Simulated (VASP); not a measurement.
# MgZn2TeS2 (P-4m2) in VASP: a series of runs, part 2 of 2

VASP 6.6.1. Earlier steps stand in the parts before.

**4. Single point, PBE**

This run uses another cell than the first one, of 25.06 Å³/atom.

INCAR reads:

```
  ALGO = Normal
  EDIFF = 1E-7
  ENCUT = 520
  GGA = PE
  ISIF = 2
  ISMEAR = 0
  LASPH = T
  LCHARG = F
  LREAL = F
  LWAVE = F
  NBANDS = 31
  NELM = 60
  PREC = Accurate
  SIGMA = 0.1
```

KPOINTS reads:

```
k-points
0
Gamma
  4 4 4
```

POSCAR reads:

```
MgZn2TeS2
1.0
    3.7892045703      0.0000000000      0.0000000000
    0.0000000000      3.7892045703      0.0000000000
    0.0000000000      0.0000000000     10.4708466122
Mg Zn Te S
1 2 1 2
Direct
    0.0000000000      0.0000000000      0.0000000000
    0.5000000000      0.0000000000      0.5935844626
    0.0000000000      0.5000000000      0.4064155374
    0.5000000000      0.5000000000      0.0000000000
    0.5000000000      0.0000000000      0.3706340480
    0.0000000000      0.5000000000      0.6293659520
```

Potentials or basis: VASP PAW PBE potentials, release 64 (Mg, Zn, Te, S).

Launch:

```bash
cat potpaw_PBE.64/Mg/POTCAR potpaw_PBE.64/Zn/POTCAR potpaw_PBE.64/Te/POTCAR potpaw_PBE.64/S/POTCAR > POTCAR
mpirun -np 1 vasp_std > vasp.out
```

OUTCAR:

```text
EDIFF = 1E-7
   ENCUT = 520
   GGA = PE
   ISIF = 2
   ISMEAR = 0
   LASPH = T
   LREAL = F
   NELM = 60
   PREC = Accurate

 ion  position               nearest neighbor table
   1  0.000  0.000  0.000-   4 2.68   4 2.68   4 2.68   4 2.68
   2  0.500  0.000  0.594-   5 2.33   6 2.71   6 2.71   6 2.71   6 2.71
   3  0.000  0.500  0.406-   6 2.33   5 2.71   5 2.71   5 2.71   5 2.71
   4  0.500  0.500  0.000-   1 2.68   1 2.68   1 2.68   1 2.68
   5  0.500  0.000  0.371-   2 2.33   3 2.71   3 2.71   3 2.71   3 2.71
   6  0.000  0.500  0.629-   3 2.33   2 2.71   2 2.71   2 2.71   2 2.71

  LATTYP: Found a simple tetragonal cell.
 ALAT       =     3.7892045703
 C/A-ratio  =     2.7633363198

  Lattice vectors:

 A1 = (   3.7892045703,   0.0000000000,   0.0000000000)
 A2 = (   0.0000000000,   3.7892045703,   0.0000000000)
 A3 = (   0.0000000000,   0.0000000000,  10.4708466122)

Analysis of symmetry for initial positions (statically):
=====================================================================
 Subroutine PRICEL returns:
 Original cell was already a primitive cell.

 Routine SETGRP: Setting up the symmetry group for a
 simple tetragonal supercell.

 Subroutine GETGRP returns: Found  8 space group operations
 (whereof  8 operations were pure point group operations)
 out of a pool of 16 trial point group operations.

The static configuration has the point symmetry D_2d.

Analysis of symmetry for dynamics (positions and initial velocities):
=====================================================================
 Subroutine PRICEL returns:
 Original cell was already a primitive cell.

 Routine SETGRP: Setting up the symmetry group for a
 simple tetragonal supercell.

 Subroutine GETGRP returns: Found  8 space group operations
 (whereof  8 operations were pure point group operations)
 out of a pool of 16 trial point group operations.

[... 121 lines left out ...]
     AMIX_MAG =   1.60;   BMIX_MAG =  1.00
  volume/ion in A,a.u.               =      25.06       169.09
  Fermi-wavevector in a.u.,A,eV,Ry     =   1.086925  2.053991 16.074017  1.181407
  Thomas-Fermi vector in A             =   2.223073
   LORBIT       =      0    0 simple, 1 ext, 2 COOP (PROOUT), +10 PAW based schemes
   GGA     = PE    functional components
   LHFCALC =     F    Hartree Fock is set to
   AEXX    =    0.0000 exact exchange contribution
   IVDW    =     0    specifies the selected vdW correction
   LEPSILON=     F    determine dielectric tensor
   LRPA    =     F    only Hartree local field effects (RPA)
 non-spin polarized calculation
 Gauss-broadening in eV      SIGMA  =   0.10
  energy-cutoff  :      520.00
  volume of cell :      150.34
 maximum number of plane-waves:      4076
   NGX = 15   NGY = 15   NGZ = 39

 number of electron      44.0000015 magnetization

 Free energy of the ion-electron system (eV)
  ---------------------------------------------------
  ext. energy  EPLUGINS =         0.00000000
  ---------------------------------------------------
  free energy    TOTEN  =       -17.02046167 eV

  energy without entropy =      -17.01302506  energy(sigma->0) =      -17.01674336

 E-fermi :   2.7295     XC(G=0):  -8.7459

 val. band max:        2.6512483183   @ k =   0.5000   0.0000   0.0000
 cond. band min:       2.7836888997   @ k =   0.5000   0.5000   0.5000
 fundamental gap:      0.1324405814
 Fermi energy:         2.7294545808

 k-point     1 :       0.0000    0.0000    0.0000
  band No.  band energies     occupation
      1     -10.6752      2.00000
      2      -9.7855      2.00000
      3      -8.7708      2.00000
      4      -4.3343      2.00000
      5      -4.2866      2.00000
      6      -4.2544      2.00000
[... 601 lines left out ...]
     30       8.9299      0.00000
     31       9.3812      0.00000

------------------------ aborting loop because EDIFF is reached ----------------------------------------

  FORCE on cell =-STRESS in cart. coord.  units (eV):
  Direction    XX          YY          ZZ          XY          YZ          ZX
  --------------------------------------------------------------------------------------
  -------------------------------------------------------------------------------------
  Total        0.0509155      0.0509155      0.3867342      0.0000000      0.0000000     -0.0000000
  in kB        0.5426034      0.5426034      4.1214043      0.0000000      0.0000000     -0.0000000
  external PRESSURE =       1.7355370 kB  Pullay stress =       0.0000000 kB

 VOLUME and BASIS-vectors are now :
 -----------------------------------------------------------------------------
  energy-cutoff  :      520.00
  volume of cell :      150.34
      direct lattice vectors                 reciprocal lattice vectors
     3.789204570  0.000000000  0.000000000     0.263907631  0.000000000  0.000000000
     0.000000000  3.789204570  0.000000000     0.000000000  0.263907631  0.000000000
     0.000000000  0.000000000 10.470846612     0.000000000  0.000000000  0.095503261

 POSITION                                       TOTAL-FORCE (eV/Angst)
 -----------------------------------------------------------------------------------
      0.00000      0.00000      0.00000         0.000000     -0.000000      0.000000
      1.89460      0.00000      6.21533        -0.000000      0.000000      0.035545
      0.00000      1.89460      4.25551         0.000000     -0.000000     -0.035545
      1.89460      1.89460      0.00000         0.000000     -0.000000      0.000000
      1.89460      0.00000      3.88085         0.000000     -0.000000     -0.026620
      0.00000      1.89460      6.58999         0.000000     -0.000000      0.026620
 -----------------------------------------------------------------------------------
    total drift:                                0.000000      0.000000      0.000000

  FREE ENERGIE OF THE ION-ELECTRON SYSTEM (eV)
  ---------------------------------------------------
  free  energy   TOTEN  =       -17.0204616668 eV

  energy  without entropy=      -17.0130250553  energy(sigma->0) =      -17.01674336
```

OSZICAR:

```text
N       E                     dE             d eps       ncg     rms          rms(c)
DAV:   1     0.283748220073E+03    0.28375E+03   -0.19033E+04  1116   0.141E+03
DAV:   2     0.140228395178E+02   -0.26973E+03   -0.25562E+03  1195   0.316E+02
DAV:   3    -0.176181071866E+02   -0.31641E+02   -0.31043E+02  1306   0.105E+02
DAV:   4    -0.186335643622E+02   -0.10155E+01   -0.10128E+01  1355   0.193E+01
DAV:   5    -0.186563167362E+02   -0.22752E-01   -0.22750E-01  1474   0.277E+00    0.897E+00
DAV:   6    -0.171174444001E+02    0.15389E+01   -0.26741E+00  1689   0.333E+01    0.718E+00
DAV:   7    -0.170268964090E+02    0.90548E-01   -0.18825E+00  1298   0.640E+00    0.304E+00
DAV:   8    -0.170183173359E+02    0.85791E-02   -0.11804E-01  1565   0.284E+00    0.106E+00
DAV:   9    -0.170194379611E+02   -0.11206E-02   -0.16388E-02  1349   0.141E+00    0.285E-01
DAV:  10    -0.170198900959E+02   -0.45213E-03   -0.25952E-03  1363   0.278E-01    0.158E-01
DAV:  11    -0.170202577560E+02   -0.36766E-03   -0.40774E-04  1312   0.120E-01    0.692E-02
DAV:  12    -0.170203994181E+02   -0.14166E-03   -0.12464E-04  1250   0.995E-02    0.226E-02
DAV:  13    -0.170204567979E+02   -0.57380E-04   -0.74015E-05  1277   0.632E-02    0.137E-02
DAV:  14    -0.170204608385E+02   -0.40406E-05   -0.10765E-05  1329   0.325E-02    0.389E-03
DAV:  15    -0.170204615539E+02   -0.71543E-06   -0.21690E-06  1298   0.729E-03    0.126E-03
DAV:  16    -0.170204616684E+02   -0.11452E-06   -0.99933E-08  1091   0.173E-03    0.759E-04
DAV:  17    -0.170204616668E+02    0.15671E-08   -0.28093E-08   904   0.110E-03
   1 F= -.17020462E+02 E0= -.17016743E+02  d E =-.743661E-02
```

stdout:

```text
POSCAR found type information on POSCAR MgZnTeS
 POSCAR found :  4 types and       6 ions
 scaLAPACK will be used
 LDA part: xc-table for (Slater+PW92), standard interpolation
 POSCAR, INCAR and KPOINTS ok, starting setup
 FFT: planning ... GRIDC
 FFT: planning ... GRID_SOFT
 FFT: planning ... GRID
 WAVECAR not read
 entering main loop
```

It took 49 s on 1 thread of AMD EPYC 9R45 (Zen 5), shared host; peak memory 0.26 GiB.

Results:

```
Free energy            : -17.0205 eV
Pressure               : 0.2 GPa
Largest force          : 0.036 eV/Å
Band gap on the k mesh : 0.13 eV (least direct gap 0.42 eV)
```

Forces in eV/Å, atoms in the order of the input:
```
Mg   0.000  0.000  0.000
Zn   0.000  0.000  0.036
Zn   0.000  0.000 -0.036
Te   0.000  0.000  0.000
S    0.000  0.000 -0.027
S    0.000  0.000  0.027
```

Stress tensor (GPa, compression positive):
```
0.05 0.00 0.00
0.00 0.05 0.00
0.00 0.00 0.41
```

Caveat: semilocal functionals underestimate gaps, and a narrow one can read as zero; spin-orbit coupling is left out, which moves the levels of the heavy elements.

**5. Overview**

```csv
cell,k mesh,gap on the mesh (eV),pressure (GPa),largest force (eV/Å)
"a = 3.779, b = 3.779, c = 10.987 Å, 6 atoms, atomic positions A",10 × 10 × 4,0.07,0.0,0.03
"a = 4.357, b = 4.357, c = 7.271 Å, 6 atoms, atomic positions B",4 × 4 × 4,none,5.8,3.26
"a = 3.789, b = 3.789, c = 10.471 Å, 6 atoms, atomic positions C",4 × 4 × 4,0.13,0.2,0.04
```

Alike in all rows: task single point; level PBE; potentials or basis VASP PAW PBE potentials, release 64 (Mg, Zn, Te, S); no spin polarisation; cutoff (eV) 520; smearing gaussian 0.1 eV.

Caveats: some runs use coarse meshes; semilocal functionals underestimate gaps, and a narrow one can read as zero; spin-orbit coupling is left out, which moves the levels of the heavy elements; forces of over 1 eV/Å act on the atoms, so gaps and moduli don't describe the material at rest (at least some runs).

Total energies depend on the potentials used, so only differences within one code and one set of settings carry meaning.
